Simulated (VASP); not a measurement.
# Be3ZnSe4 (P6mm) in VASP: relaxation of cell and atoms with PBE

Aim: the relaxation of cell and atoms of Be3ZnSe4 with PBE.

Everything below comes from runs of VASP 6.6.1. Logs are shortened: lines on timing, memory, paths and dates and some standing lists are left out, and cuts for length are marked.

**1. The cell of the first run**

The structure is hexagonal, space group P6mm (No. 183). The conventional cell has a = 5.006 Å, b = 5.006 Å, c = 6.736 Å, α = 90.00°, β = 90.00°, γ = 120.00°. Be (site symmetry 2mm) has 6 Se at 2.26 to 2.83 Å and 4 Be at 2.50 Å within 3.0 Å. Zn (site symmetry 6mm) has 2 Se at 2.10 to 2.77 Å within 2.8 Å. Se (site symmetry 3m) has 3 Be at 2.26 Å and 6 Se at 2.89 to 2.92 Å within 3.0 Å. Within 2.5 Å of Se (site symmetry 6mm) lie 1 Se at 1.86 Å. Within 2.6 Å of Se (site symmetry 6mm) lie 1 Se at 1.86 Å and 1 Zn at 2.10 Å and 6 Be at 2.56 Å.

The cell was generated, and may not be a known phase.

**2. Relaxation of cell and atoms, PBE**

INCAR

```
SYSTEM = Be3ZnSe4
PREC = Accurate
ENCUT = 600
EDIFF = 1E-7
ISMEAR = 0
SIGMA = 0.15
LREAL = .FALSE.
LASPH = .TRUE.
NELM = 120
ALGO = Normal
ISIF = 3
LWAVE = .FALSE.
LCHARG = .FALSE.
GGA = PE
IBRION = 2
NSW = 36
EDIFFG = -0.08
GGA_COMPAT = .FALSE.
NELMIN = 4
```

KPOINTS

```
Automatic mesh
0
G
  3 3 2
  0 0 0
```

POSCAR

```
Be3ZnSe4
1.0
    5.0058899100      0.0000000000      0.0000000000
   -2.5029449500      4.3352278300      0.0000000000
    0.0000000000      0.0000000000      6.7355389800
Be Zn Se
3 1 4
Direct
    0.5000000000      0.0000000000      0.7593058200
    0.0000000000      0.5000000000      0.7593058200
    0.5000000000      0.5000000000      0.7593058200
    0.0000000000      0.0000000000      0.1513250800
    0.3333333300      0.6666666700      0.5014657600
    0.6666666700      0.3333333300      0.5014657600
    0.0000000000      0.0000000000      0.5626958100
    0.0000000000      0.0000000000      0.8394046100
```

Potentials or basis: VASP PAW PBE potentials, release 64 (Be, Zn, Se).

Run with:

```
$ cat potpaw_PBE.64/Be/POTCAR potpaw_PBE.64/Zn/POTCAR potpaw_PBE.64/Se/POTCAR > POTCAR
$ mpirun -np 1 vasp_std > vasp.out
```

OUTCAR:

```text
SYSTEM = Be3ZnSe4
   PREC = Accurate
   ENCUT = 600
   EDIFF = 1E-7
   ISMEAR = 0
   LREAL = .FALSE.
   LASPH = .TRUE.
   NELM = 120
   ISIF = 3
   GGA = PE
   IBRION = 2
   NSW = 36
   EDIFFG = -0.08
   NELMIN = 4

 ion  position               nearest neighbor table
   1  0.500  0.000  0.759-   5 2.26   6 2.26   8 2.56   8 2.56
   2  0.000  0.500  0.759-   5 2.26   6 2.26   8 2.56   8 2.56
   3  0.500  0.500  0.759-   5 2.26   6 2.26   8 2.56   8 2.56
   4  0.000  0.000  0.151-   8 2.10   7 2.77
   5  0.333  0.667  0.501-   1 2.26   2 2.26   3 2.26
   6  0.667  0.333  0.501-   1 2.26   2 2.26   3 2.26
   7  0.000  0.000  0.563-   8 1.86   4 2.77
   8  0.000  0.000  0.839-   7 1.86   4 2.10   2 2.56   2 2.56   1 2.56   1 2.56   3 2.56   3 2.56

  LATTYP: Found a hexagonal cell.
 ALAT       =     5.0058899100
 C/A-ratio  =     1.3455227944

  Lattice vectors:

 A1 = (   5.0058899100,   0.0000000000,   0.0000000000)
 A2 = (  -2.5029449500,   4.3352278300,   0.0000000000)
 A3 = (   0.0000000000,   0.0000000000,   6.7355389800)

Analysis of symmetry for initial positions (statically):
=====================================================================
 Subroutine PRICEL returns:
 Original cell was already a primitive cell.

 Routine SETGRP: Setting up the symmetry group for a
 hexagonal supercell.

 Subroutine GETGRP returns: Found 12 space group operations
 (whereof 12 operations were pure point group operations)
 out of a pool of 24 trial point group operations.

The static configuration has the point symmetry C_6v.

Analysis of symmetry for dynamics (positions and initial velocities):
=====================================================================
 Subroutine PRICEL returns:
 Original cell was already a primitive cell.

 Routine SETGRP: Setting up the symmetry group for a
 hexagonal supercell.

 Subroutine GETGRP returns: Found 12 space group operations
 (whereof 12 operations were pure point group operations)
 out of a pool of 24 trial point group operations.

The dynamic configuration has the point symmetry C_6v.

 Subroutine INISYM returns: Found 12 space group operations
 (whereof 12 operations are pure point group operations),
 and found     1 'primitive' translations

----------------------------------------------------------------------------------------

                                     Primitive cell

  volume of cell :     146.1725

  direct lattice vectors                    reciprocal lattice vectors
     5.005889910  0.000000000  0.000000000     0.199764681  0.115334192  0.000000000
    -2.502944950  4.335227830  0.000000000     0.000000000  0.230668385  0.000000000
     0.000000000  0.000000000  6.735538980     0.000000000  0.000000000  0.148466218

  length of vectors
     5.005889910  5.005889907  6.735538980     0.230668384  0.230668385  0.148466218

  position of ions in fractional coordinates (direct lattice)
     0.500000000  0.000000000  0.759305820
     1.000000000  0.500000000  0.759305820
     0.500000000  0.500000000  0.759305820
     0.000000000  0.000000000  0.151325080
     0.333333330  0.666666670  0.501465760
     0.666666670  0.333333330  0.501465760
     0.000000000  0.000000000  0.562695810
     0.000000000  0.000000000  0.839404610

  ion indices of the primitive-cell ions
   primitive index   ion index
                 1           1
                 2           2
                 3           3
                 4           4
                 5           5
                 6           6
                 7           7
                 8           8

----------------------------------------------------------------------------------------

 KPOINTS: Automatic mesh

Automatic generation of k-mesh.
 Grid dimensions read from file:
 generate k-points for:    3    3    2

 Generating k-lattice:

  Cartesian coordinates                     Fractional coordinates (reciprocal lattice)
     0.066588227  0.038444731  0.000000000     0.333333333  0.000000000  0.000000000
     0.000000000  0.076889462  0.000000000     0.000000000  0.333333333  0.000000000
     0.000000000  0.000000000  0.074233109     0.000000000  0.000000000  0.500000000

  Length of vectors
     0.076889461  0.076889462  0.074233109

  Shift w.r.t. Gamma in fractional coordinates (k-lattice)
     0.000000000  0.000000000  0.000000000

 Subroutine IBZKPT returns following result:
 ===========================================

 Found      6 irreducible k-points:

 Following reciprocal coordinates:
            Coordinates               Weight
  0.000000  0.000000  0.000000      1.000000
  0.333333  0.000000  0.000000      6.000000
  0.333333  0.333333  0.000000      2.000000
  0.000000  0.000000  0.500000      1.000000
  0.333333  0.000000  0.500000      6.000000
  0.333333  0.333333  0.500000      2.000000
   k-points           NKPTS =      6   k-points in BZ     NKDIM =      6   number of bands    NBANDS=     26
   number of dos      NEDOS =    301   number of ions     NIONS =      8
   total plane-waves  NPLWV =  86400
   dimension x,y,z NGX =    40 NGY =   40 NGZ =   54
   dimension x,y,z NGXF=    80 NGYF=   80 NGZF=  108
   ions per type =               3   1   4
   NGX,Y,Z   is equivalent  to a cutoff of  13.28, 13.28, 13.33 a.u.
   NGXF,Y,Z  is equivalent  to a cutoff of  26.57, 26.57, 26.66 a.u.
 SYSTEM =  Be3ZnSe4
   PREC   = accura    normal or accurate (medium, high low for compatibility)
   ISTART =      0    job   : 0-new  1-cont  2-samecut
   ICHARG =      2    charge: 1-file 2-atom 10-const
   ISPIN  =      1    spin polarized calculation?
   LNONCOLLINEAR =      F non collinear calculations
   LSORBIT =      F    spin-orbit coupling
   LASPH  =      T    aspherical Exc in radial PAW
   ENCUT  =  600.0 eV  44.10 Ry    6.64 a.u.  10.00 10.00 13.45*2*pi/ulx,y,z
   NELM   =    120;   NELMIN=  4; NELMDL= -5     # of ELM steps
   EDIFF  = 0.1E-06   stopping-criterion for ELM
   LREAL  =      F    real-space projection
   EDIFFG = -.8E-01   stopping-criterion for IOM
   NSW    =     36    number of steps for IOM
   IBRION =      2    ionic relax: 0-MD 1-quasi-New 2-CG
   NFREE  =      1    steps in history (QN), initial steepest desc. (CG)
   ISIF   =      3    stress and relaxation
   ISYM   =      2    0-nonsym 1-usesym 2-fastsym
   POTIM  = 0.5000    time-step for ionic-motion
   TEBEG  =    0.0;   TEEND  =   0.0 temperature during run
   PSTRESS=    0.0 pullay stress
   NELECT =      42.0000    total number of electrons
   NUPDOWN=      -1.0000    fix difference up-down
   EMIN   =  10.00;   EMAX   =-10.00  energy-range for DOS
   EFERMI =   0.00;   METHOD = LEGACY
   ISMEAR =     0;   SIGMA  =   0.15  broadening in eV -4-tet -1-fermi 0-gaus
   EFERMI_NEDOS =   21; number of points for ismear=-14 and -15
   IALGO  =     38    algorithm
   IMIX   =      4    mixing-type and parameters
     AMIX     =   0.40;   BMIX     =  1.00
     AMIX_MAG =   1.60;   BMIX_MAG =  1.00
  volume/ion in A,a.u.               =      18.27       123.30
  Fermi-wavevector in a.u.,A,eV,Ry     =   1.080279  2.041432 15.878046  1.167003
  Thomas-Fermi vector in A             =   2.216266
   LORBIT       =      0    0 simple, 1 ext, 2 COOP (PROOUT), +10 PAW based schemes
   GGA     = PE    functional components
   LHFCALC =     F    Hartree Fock is set to
   AEXX    =    0.0000 exact exchange contribution
   IVDW    =     0    specifies the selected vdW correction
   LEPSILON=     F    determine dielectric tensor
   LRPA    =     F    only Hartree local field effects (RPA)
 conjugate gradient relaxation of ions
 non-spin polarized calculation
 Gauss-broadening in eV      SIGMA  =   0.15
  energy-cutoff  :      600.00
  volume of cell :      146.17
 maximum number of plane-waves:      4908
 NGX is ok and might be reduce to    40

--------------------------------------- Ionic step        1  -------------------------------------------

 number of electron      41.9999988 magnetization

 Free energy of the ion-electron system (eV)
  ---------------------------------------------------
  ext. energy  EPLUGINS =         0.00000000
  ---------------------------------------------------
  free energy    TOTEN  =       -15.39563311 eV

  energy without entropy =      -15.28739427  energy(sigma->0) =      -15.34151369

------------------------ aborting loop because EDIFF is reached ----------------------------------------

  FORCE on cell =-STRESS in cart. coord.  units (eV):
  Direction    XX          YY          ZZ          XY          YZ          ZX
  --------------------------------------------------------------------------------------
  -------------------------------------------------------------------------------------
  Total       15.1505110     15.1505110     46.0824939      0.0000000      0.0000000      0.0000000
  in kB      166.0627748    166.0627747    505.1042031      0.0000002      0.0000000      0.0000000
  external PRESSURE =     279.0765842 kB  Pullay stress =       0.0000000 kB
[... 107 lines left out ...]
  FREE ENERGIE OF THE ION-ELECTRON SYSTEM (eV)
  ---------------------------------------------------
  free  energy   TOTEN  =       -21.9712569778 eV

  energy  without entropy=      -21.9054003426  energy(sigma->0) =      -21.93832866

[... ionic steps 4 to 23 ...]

--------------------------------------- Ionic step       24  -------------------------------------------

 number of electron      42.0000013 magnetization

------------------------ aborting loop because EDIFF is reached ----------------------------------------

  FORCE on cell =-STRESS in cart. coord.  units (eV):
  Direction    XX          YY          ZZ          XY          YZ          ZX
  --------------------------------------------------------------------------------------
  -------------------------------------------------------------------------------------
  Total       -0.3571651     -0.3571651     -0.2173053     -0.0000000      0.0000000      0.0000000
  in kB       -2.1817993     -2.1817993     -1.3274432     -0.0000000      0.0000000      0.0000000
  external PRESSURE =      -1.8970139 kB  Pullay stress =       0.0000000 kB
[... 69 lines left out ...]
  energy  without entropy=      -25.7755169569  energy(sigma->0) =      -25.77856089

--------------------------------------- Ionic step       26  -------------------------------------------

 number of electron      42.0000011 magnetization

 Free energy of the ion-electron system (eV)
  ---------------------------------------------------
  ext. energy  EPLUGINS =         0.00000000
  ---------------------------------------------------
  free energy    TOTEN  =       -25.78246957 eV

  energy without entropy =      -25.77631969  energy(sigma->0) =      -25.77939463

 E-fermi :   0.3038     XC(G=0):  -6.7418

 val. band max:        0.0595450350   @ k =   0.0000   0.0000   0.5000
 cond. band min:       0.4378812479   @ k =   0.0000   0.0000   0.0000
 fundamental gap:      0.3783362129
 Fermi energy:         0.3037800542

 k-point     1 :       0.0000    0.0000    0.0000
  band No.  band energies     occupation
      1     -14.3318      2.00000
      2     -13.4938      2.00000
      3     -12.4558      2.00000
      4     -10.7833      2.00000
      5      -6.5828      2.00000
      6      -6.4751      2.00000
[... 198 lines left out ...]
  FREE ENERGIE OF THE ION-ELECTRON SYSTEM (eV)
  ---------------------------------------------------
  free  energy   TOTEN  =       -25.7824695733 eV

  energy  without entropy=      -25.7763196858  energy(sigma->0) =      -25.77939463

 reached required accuracy - stopping structural energy minimisation
```

Wall time 8.9 min (1 thread of Intel Xeon 8481C, shared host); peak memory 0.3 GiB.

What came out:

- Free energy: -25.7825 eV
- Relaxed volume: 32.79 Å³/atom
- Relaxed cell: a = 6.104 Å, b = 6.104 Å, c = 8.130 Å, α = 90.00°, β = 90.00°, γ = 120.00°
- Space group after relaxing (to 0.1 Å): P6mm (No. 183)
- Energy gained by relaxing: 1298.4 meV/atom
- Ionic steps: 26
- Pressure after relaxing: -0.1 GPa
- Largest force after relaxing: 0.060 eV/Å
- Band gap on the k mesh: 0.38 eV (least direct gap 0.39 eV)

Forces on the atoms (eV/Å):
```
Be   0.000  0.000  0.040
Be   0.000  0.000  0.040
Be   0.000  0.000  0.040
Zn   0.000  0.000 -0.059
Se   0.000  0.000  0.008
Se   0.000  0.000  0.008
Se   0.000  0.000 -0.019
Se   0.000  0.000 -0.060
```

The path:
```tsv
step	energy change (eV)	largest force (eV/Å)	pressure (GPa)	volume (Å³)
1	0.0000	16.8633	27.91	146.17
2	-5.4481	2.7250	-4.82	222.48
3	-6.5756	3.7054	-0.16	182.02
4	-6.5807	3.4506	-0.98	185.85
5	-6.5836	3.5482	-0.68	184.40
6	-7.2534	2.0244	-0.73	185.28
7	-7.2534	2.0260	-0.73	185.28
8	-7.8561	2.8563	1.54	183.08
9	-7.5765	6.9970	14.32	177.21
10	-8.0776	3.9253	4.31	181.19
11	-8.4756	2.2686	4.26	184.68
12	-9.0314	2.8968	5.94	195.39
13	-9.4380	2.7728	4.55	207.49
14	-9.9422	2.6225	1.84	246.65
15	-10.2745	1.4178	0.39	252.11
16	-10.3513	0.4847	-0.43	256.56
17	-10.3519	0.5772	-0.38	256.19
18	-10.3697	0.3028	0.08	254.96
19	-10.3707	0.3926	0.21	254.63
20	-10.3762	0.1633	0.22	255.29
21	-10.3781	0.1432	0.23	255.96
22	-10.3810	0.1290	0.10	257.45
23	-10.3836	0.1481	-0.25	261.77
24	-10.3852	0.0944	-0.19	262.28
25	-10.3860	0.1253	-0.13	262.85
26	-10.3868	0.0599	-0.08	262.32
```

Final structure:
```
Be Zn Se
1.0
     6.10403    0.00000    0.00000
    -3.05202    5.28625    0.00000
     0.00000    0.00000    8.12970
Be Zn Se
3 1 4
Cartesian
  3.0520 0.0000 5.9783
  4.5780 2.6431 5.9783
  1.5260 2.6431 5.9783
  6.1040 0.0000 1.1974
  0.0000 3.5242 4.8920
  3.0520 1.7621 4.8920
  0.0000 0.0000 3.3991
  0.0000 0.0000 6.9857
```

Caveat: the k points lie up to 0.40 Å⁻¹ apart in the final cell; the volume moved by over 15 % at a fixed basis, so the end points are rough; semilocal functionals underestimate gaps, and a narrow one can read as zero; the relaxation stopped at a loose force limit of 0.08 eV/Å, so its end isn't a converged minimum.
